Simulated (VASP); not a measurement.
# Sb (Im-3m) in VASP: further runs

The runs below take Sb through elastic constants, with PBEsol, LDA.

Everything below comes from runs of VASP 6.6.1. Logs are shortened: lines on timing, memory, paths and dates and some standing lists are left out, and cuts for length are marked.

**1. The cell of the first run**

The structure is cubic, space group Im-3m (No. 229). The conventional cell has a = 3.743 Å, b = 3.743 Å, c = 3.743 Å, α = 90.00°, β = 90.00°, γ = 90.00°. Within 4.3 Å of Sb (site symmetry m-3m) lie 14 Sb at 3.24 to 3.74 Å.

**2. Elastic constants, PBEsol**

The input, INCAR:

```
  PREC = Accurate
  ENCUT = 600
  EDIFF = 1E-8
  ISMEAR = -1
  SIGMA = 0.05
  LREAL = F
  LASPH = T
  NELM = 80
  ALGO = Normal
  ISIF = 3
  LWAVE = F
  LCHARG = F
  GGA = PS
  NBANDS = 8
  IBRION = 6
  NFREE = 2
  POTIM = 0.015
  NSW = 1
```

The input, KPOINTS:

```
regular mesh
0
Gamma
  8 8 8
```

The input, POSCAR:

```
Sb
1.0
   -1.8713408863      1.8713408863      1.8713408863
    1.8713408863     -1.8713408863      1.8713408863
    1.8713408863      1.8713408863     -1.8713408863
Sb
1
Direct
    0.0000000000      0.0000000000      0.0000000000
```

Potentials or basis: VASP PAW PBE potentials, release 64 (Sb).

On the command line:

```
cat potpaw_PBE.64/Sb/POTCAR > POTCAR
mpirun -np 1 vasp_std > vasp.out
```

OUTCAR:

```text
PREC = Accurate
   ENCUT = 600
   EDIFF = 1E-8
   ISMEAR = -1
   LREAL = F
   LASPH = T
   NELM = 80
   ISIF = 3
   GGA = PS
   IBRION = 6
   NFREE = 2
   POTIM = 0.015
   NSW = 1

 ion  position               nearest neighbor table
   1  0.000  0.000  0.000-

  LATTYP: Found a body centered cubic cell.
 ALAT       =     3.7426817726

  Lattice vectors:

 A1 = (  -1.8713408863,   1.8713408863,   1.8713408863)
 A2 = (   1.8713408863,  -1.8713408863,   1.8713408863)
 A3 = (   1.8713408863,   1.8713408863,  -1.8713408863)

Analysis of symmetry for initial positions (statically):
=====================================================================
 Subroutine PRICEL returns:
 Original cell was already a primitive cell.

 Routine SETGRP: Setting up the symmetry group for a
 body centered cubic supercell.

 Subroutine GETGRP returns: Found 48 space group operations
 (whereof 48 operations were pure point group operations)
 out of a pool of 48 trial point group operations.

The static configuration has the point symmetry O_h .

Analysis of symmetry for dynamics (positions and initial velocities):
=====================================================================
 Subroutine PRICEL returns:
 Original cell was already a primitive cell.

 Routine SETGRP: Setting up the symmetry group for a
 body centered cubic supercell.

 Subroutine GETGRP returns: Found 48 space group operations
 (whereof 48 operations were pure point group operations)
 out of a pool of 48 trial point group operations.

The dynamic configuration has the point symmetry O_h .

 Subroutine INISYM returns: Found 48 space group operations
 (whereof 48 operations are pure point group operations),
 and found     1 'primitive' translations

----------------------------------------------------------------------------------------

                                     Primitive cell

  volume of cell :      26.2131

[... 323 lines left out ...]

 val. band max:        8.5116621714   @ k =  -0.2500   0.2500   0.1250
 cond. band min:       8.6819751731   @ k =  -0.2500   0.2500   0.2500
 fundamental gap:      0.1703130018
 Fermi energy:         8.5601464103

 k-point     1 :       0.0000    0.0000    0.0000
  band No.  band energies     occupation
      1      -4.4144      2.00000
      2      14.3488      0.00000
      3      14.3488      0.00000
      4      14.3488      0.00000
      5      19.3549      0.00000
      6      19.3549      0.00000
      7      19.3549      0.00000
      8      20.4812      0.00000
[... 243 lines left out ...]
 k-point    24 :      -0.3750    0.3750    0.2500
  band No.  band energies     occupation
      1      -0.2553      2.00000
      2       5.9790      2.00000
      3       8.3564      1.96655
      4       9.3559      0.00000
      5      13.7474      0.00000
      6      18.1863      0.00000
      7      20.2407      0.00000
      8      21.1658      0.00000

 [... further k-points ...]
[... 5 lines left out ...]
  --------------------------------------------------------------------------------------
  -------------------------------------------------------------------------------------
  Total       -0.1696426     -0.1696426     -0.1696426      0.0000000      0.0000000      0.0000000
  in kB      -10.3687572    -10.3687572    -10.3687572      0.0000000      0.0000000      0.0000000
  external PRESSURE =     -10.3687572 kB  Pullay stress =       0.0000000 kB
[... 16 lines left out ...]
  FREE ENERGIE OF THE ION-ELECTRON SYSTEM (eV)
  ---------------------------------------------------
  free  energy   TOTEN  =        -4.3681565931 eV

  energy  without entropy=       -4.3627531143  energy(sigma->0) =       -4.36545485

 INTERNAL STRAIN TENSORS FROM STRAINED CELLS
 ============================================

 INTERNAL STRAIN TENSOR FOR ION    1 for displacements in x,y,z  (eV/Angst):
          X           Y           Z          XY          YZ          ZX
  --------------------------------------------------------------------------------
  x     0.00000    -0.00000     0.00000     0.00000     0.00000    -0.00000
  y    -0.00000    -0.00000     0.00000     0.00000     0.00000    -0.00000
  z     0.00000    -0.00000     0.00000    -0.00000     0.00000     0.00000

 INTERNAL STRAIN TENSORS FROM DISPLACED ATOMS
 ============================================

 INTERNAL STRAIN TENSOR FOR ION    1 for displacements in x,y,z  (eV/Angst):
          X           Y           Z          XY          YZ          ZX
  --------------------------------------------------------------------------------
  x     0.00000     0.00000     0.00000     0.00000     0.00000     0.00000
  y     0.00000     0.00000     0.00000     0.00000     0.00000     0.00000
  z     0.00000     0.00000     0.00000     0.00000     0.00000     0.00000

 Eigenvectors and eigenvalues of the dynamical matrix
 ----------------------------------------------------

   1 f  =    0.000000 THz     0.000000 2PiTHz    0.000000 cm-1     0.000000 meV
             X         Y         Z           dx          dy          dz
      0.000000  0.000000  0.000000    -0.280966   -0.959718    0.000000

   2 f  =    0.000000 THz     0.000000 2PiTHz    0.000000 cm-1     0.000000 meV
             X         Y         Z           dx          dy          dz
      0.000000  0.000000  0.000000    -0.959718    0.280966    0.000000

   3 f  =    0.000000 THz     0.000000 2PiTHz    0.000000 cm-1     0.000000 meV
             X         Y         Z           dx          dy          dz
      0.000000  0.000000  0.000000     0.000000    0.000000    1.000000

--------------------------------------------------------------------------------------------------------

 ELASTIC MODULI CONTR FROM IONIC RELAXATION (kBar)
 Direction    XX          YY          ZZ          XY          YZ          ZX
 --------------------------------------------------------------------------------
 XX           0.0000      0.0000      0.0000      0.0000      0.0000      0.0000
 YY           0.0000      0.0000      0.0000      0.0000      0.0000      0.0000
 ZZ           0.0000      0.0000      0.0000      0.0000      0.0000      0.0000
 XY           0.0000      0.0000      0.0000      0.0000      0.0000      0.0000
 YZ           0.0000      0.0000      0.0000      0.0000      0.0000      0.0000
 ZX           0.0000      0.0000      0.0000      0.0000      0.0000      0.0000
 --------------------------------------------------------------------------------

 TOTAL ELASTIC MODULI (kBar)
 Direction    XX          YY          ZZ          XY          YZ          ZX
 --------------------------------------------------------------------------------
 XX        1087.4603    419.7706    419.7706      0.0000     -0.0000      0.0000
 YY         419.7706   1087.4603    419.7706      0.0000     -0.0000      0.0000
 ZZ         419.7706    419.7706   1087.4603     -0.0000      0.0000      0.0000
 XY           0.0000      0.0000     -0.0000     70.4813      0.0000      0.0000
 YZ          -0.0000     -0.0000      0.0000      0.0000     70.4813      0.0000
 ZX           0.0000      0.0000      0.0000      0.0000      0.0000     70.4813
 --------------------------------------------------------------------------------
```

OSZICAR:

```text
N       E                     dE             d eps       ncg     rms          rms(c)
DAV:   1     0.511600820187E+01    0.51160E+01   -0.18624E+03   472   0.464E+02
DAV:   2    -0.426273522285E+01   -0.93787E+01   -0.91635E+01   656   0.555E+01
DAV:   3    -0.437432368453E+01   -0.11159E+00   -0.11153E+00   552   0.636E+00
[... 150 lines left out ...]
DAV:   2    -0.436815913014E+01   -0.30277E-03   -0.30721E-03   600   0.435E-01    0.198E-02
DAV:   3    -0.436815676552E+01    0.23646E-05   -0.18168E-05   560   0.309E-02    0.250E-03
DAV:   4    -0.436815660383E+01    0.16169E-06   -0.11630E-06   560   0.641E-03    0.557E-04
DAV:   5    -0.436815659303E+01    0.10798E-07   -0.79885E-08   568   0.148E-03    0.480E-05
DAV:   6    -0.436815659305E+01   -0.22197E-10   -0.31848E-09   408   0.408E-04
  15 F= -.43681566E+01 E0= -.43654549E+01  d E =-.540348E-02
```

Run time: 3.2 min. Hardware: 1 thread of Intel Xeon 6975P-C, shared host; peak memory 0.21 GiB.

Results:

```
Elastic constants C11, C12, C44 : 108, 41, 7 GPa
Voigt bulk modulus              : 63 GPa
```

Elastic tensor in Voigt notation (GPa, in the Cartesian axes of the cell as first typed):
```
108  41  41   0   0   0
 41 108  41   0   0   0
 41  41 108   0   0   0
  0   0   0   7   0   0
  0   0   0   0   7   0
  0   0   0   0   0   7
```

Clamped-ion elastic tensor (GPa):
```
108  41  41   0   0   0
 41 108  41   0   0   0
 41  41 108   0   0   0
  0   0   0   7   0   0
  0   0   0   0   7   0
  0   0   0   0   0   7
```

Pressure term: the cell is under a tension of 1.0 GPa (a pressure of −1.0 GPa), the mean of the first three numbers on the first "in kB" line of OUTCAR. With IBRION = 6, VASP's tables follow a convention in which the nine constants of the upper-left block (C11, C12, …, C33) lack the cell's pressure, while stability, moduli and sound speeds follow from the slopes of stress against strain, which include it. So 1.0 GPa was taken from those nine, and the others, such as C44, are unchanged. That makes C11 108 GPa in place of 109, and the Voigt bulk modulus 63 GPa in place of 64. The table in the OUTCAR excerpt is as VASP printed it.

Caveat: the cell is under stress, which shifts elastic constants; the PAW data sets were made with another functional, which shifts forces and pressure a little; spin-orbit coupling is left out, which moves the levels of the heavy elements.

**3. Elastic constants, LDA**

The input, INCAR:

```
SYSTEM = Sb
ALGO = Normal
EDIFF = 1E-8
ENCUT = 500
GGA_COMPAT = .False.
IBRION = 6
ISIF = 3
ISMEAR = -1
LASPH = .True.
LCHARG = .True.
LREAL = .False.
LWAVE = .False.
NELM = 120
NFREE = 2
NSW = 1
POTIM = 0.015
PREC = Accurate
SIGMA = 0.05
```

The input, KPOINTS:

```
k-points
0
Gamma
  7 7 7
  0 0 0
```

POSCAR is that of step 2.

Potentials or basis: VASP PAW LDA potentials, release 64 (Sb_d_GW).

On the command line:

```
cat potpaw_LDA.64/Sb_d_GW/POTCAR > POTCAR
mpirun -np 1 vasp_std > vasp.out
```

OUTCAR:

```text
SYSTEM = Sb
   EDIFF = 1E-8
   ENCUT = 500
   IBRION = 6
   ISIF = 3
   ISMEAR = -1
   LASPH = .True.
   LREAL = .False.
   NELM = 120
   NFREE = 2
   NSW = 1
   POTIM = 0.015
   PREC = Accurate

 ion  position               nearest neighbor table
   1  0.000  0.000  0.000-
[... 706 lines left out ...]
             X         Y         Z           dx          dy          dz
      0.000000  0.000000  0.000000     1.000000    0.000000    0.000000

   2 f  =    0.000000 THz     0.000000 2PiTHz    0.000000 cm-1     0.000000 meV
             X         Y         Z           dx          dy          dz
      0.000000  0.000000  0.000000     0.000000    1.000000    0.000000

   3 f  =    0.000000 THz     0.000000 2PiTHz    0.000000 cm-1     0.000000 meV
             X         Y         Z           dx          dy          dz
      0.000000  0.000000  0.000000     0.000000    0.000000    1.000000

--------------------------------------------------------------------------------------------------------

 ELASTIC MODULI CONTR FROM IONIC RELAXATION (kBar)
 Direction    XX          YY          ZZ          XY          YZ          ZX
 --------------------------------------------------------------------------------
 XX           0.0000      0.0000      0.0000      0.0000      0.0000      0.0000
 YY           0.0000      0.0000      0.0000      0.0000      0.0000      0.0000
 ZZ           0.0000      0.0000      0.0000      0.0000      0.0000      0.0000
 XY           0.0000      0.0000      0.0000      0.0000      0.0000      0.0000
 YZ           0.0000      0.0000      0.0000      0.0000      0.0000      0.0000
 ZX           0.0000      0.0000      0.0000      0.0000      0.0000      0.0000
 --------------------------------------------------------------------------------

 TOTAL ELASTIC MODULI (kBar)
 Direction    XX          YY          ZZ          XY          YZ          ZX
 --------------------------------------------------------------------------------
 XX         -78.6258    830.8425    830.8425      0.0000      0.0000      0.0000
 YY         830.8425    -78.6258    830.8425     -0.0000     -0.0000      0.0000
 ZZ         830.8425    830.8425    -78.6258      0.0000     -0.0000     -0.0000
 XY           0.0000     -0.0000      0.0000    354.2541      0.0000     -0.0000
 YZ           0.0000     -0.0000     -0.0000      0.0000    354.2541      0.0000
 ZX           0.0000      0.0000     -0.0000     -0.0000      0.0000    354.2541
 --------------------------------------------------------------------------------
```

stdout:

```text
POSCAR found type information on POSCAR Sb
 POSCAR found :  1 types and       1 ions
 scaLAPACK will be used
 LDA part: xc-table for (Slater(with rela. corr.)+CA(PZ))
 , standard interpolation
 POSCAR, INCAR and KPOINTS ok, starting setup
 FFT: planning ... GRIDC
 FFT: planning ... GRID_SOFT
 FFT: planning ... GRID
 WAVECAR not read
 entering main loop
 Found     1 degrees of freedom:
 Adding 6 more for cell shape distortion
 Finite differences POTIM= 0.01500 DOF=   7
 bond charge predicted
 Finite differences progress:
 bond charge predicted
 Finite differences progress:
 bond charge predicted
 Finite differences progress:
 bond charge predicted
 Finite differences progress:
 bond charge predicted
 Finite differences progress:
 bond charge predicted
 Finite differences progress:
 bond charge predicted
 Finite differences progress:
 bond charge predicted
 Finite differences progress:
 bond charge predicted
 Finite differences progress:
 bond charge predicted
 Finite differences progress:
 bond charge predicted
 Finite differences progress:
 bond charge predicted
 Finite differences progress:
 bond charge predicted
 Finite differences progress:
 bond charge predicted
 Finite differences progress:
```

Wall time 80 s (1 thread of Intel Xeon Platinum 8488C (Sapphire Rapids), shared host); peak memory 0.19 GiB.

Results:

```yaml
Elastic_constants_C11_C12_C44: -10, 81, 35 GPa
Voigt_bulk_modulus: 51 GPa
```

Elastic tensor in Voigt notation (GPa, in the Cartesian axes of the cell as first typed):
```
-10  81  81   0   0   0
 81 -10  81   0   0   0
 81  81 -10   0   0   0
  0   0   0  35   0   0
  0   0   0   0  35   0
  0   0   0   0   0  35
```

Clamped-ion elastic tensor (GPa):
```
-10  81  81   0   0   0
 81 -10  81   0   0   0
 81  81 -10   0   0   0
  0   0   0  35   0   0
  0   0   0   0  35   0
  0   0   0   0   0  35
```

Pressure term: here the cell is under a tension of 1.8 GPa (a pressure of −1.8 GPa), so 1.8 GPa was taken from the nine constants of the upper-left block (C11, C12, …, C33). That makes C11 −10 GPa in place of −8, and the Voigt bulk modulus 51 GPa in place of 53. The table in the OUTCAR excerpt is as VASP printed it.

Caveat: the cell is under stress, which shifts elastic constants; the elastic tensor has a negative eigenvalue, so either the cell is unstable as it stands or the mesh is too thin; spin-orbit coupling is left out, which moves the levels of the heavy elements.
